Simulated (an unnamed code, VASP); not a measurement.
## Se in VASP and in the unnamed code

```xyz
6
Lattice="5.4661 3.1559 1.4466 -5.4661 3.1559 1.4466 0.0000 -6.3117 1.4466" Properties=species:S:1:pos:R:3 pbc="T T T"
Se    0.6979    4.3312    2.3346
Se    3.4020   -2.7701    2.3346
Se   -4.0999   -1.5612    2.3346
Se   -0.6979   -4.3312    2.0050
Se   -3.4020    2.7701    2.0050
Se    4.0999    1.5612    2.0050
```

Change from the starting cell: hydrostatic strain -2.8%.

Alike in both runs: task single point; functional PBE; k mesh 6 × 6 × 6; occupations fermi-dirac, width 0.02 eV; no spin polarisation.

```csv
,VASP,unnamed code
version,VASP 6.6.1,unnamed code
potentials or method,"VASP PAW PBE potentials, release 64 (Se)","plane waves, PAW"
plane-wave cutoff (eV),520,420
valence electrons in the cell,36,96
```

|  | VASP | unnamed code | unnamed code less VASP |
| --- | --- | --- | --- |
| gap on the k mesh at the Fermi level (eV) | 1.24 | 1.24 | +0.002 |
| pressure (GPa) | 4.3 | 4.2 | -0.14 |
| traceless stress, the component that is largest in VASP (GPa) | -0.58 | -0.53 | +0.047 |
| rms of the force components (eV/Å) | 0.228 | 0.210 | -0.0182 |

Atom by atom the forces differ by 0.019 eV/Å (rms over components). VASP's potentials hold 36 valence electrons a cell and the unnamed code's 96, so a difference there can come from the potentials and not from the codes.

Time and hardware:

|  | VASP | unnamed code |
| --- | --- | --- |
| wall time | not given | 5.9 s |
| run on | 1 core | 4 threads |
| processor | AMD EPYC 7571 | Intel Xeon Platinum 8259CL (Skylake/Cascade Lake) |
| launch command | `mpirun -np 1 vasp_std > vasp.out` | `dft run input.yaml --threads 4 --pin off --max-ram 4608MiB --backend cpu --events-out ev --progress --plain --runs-dir out` |

Each run was timed once on a host shared with other jobs, which can slow it. A time includes anything else that the run computed. The unnamed code was a development build. These times show the scale of the cost.
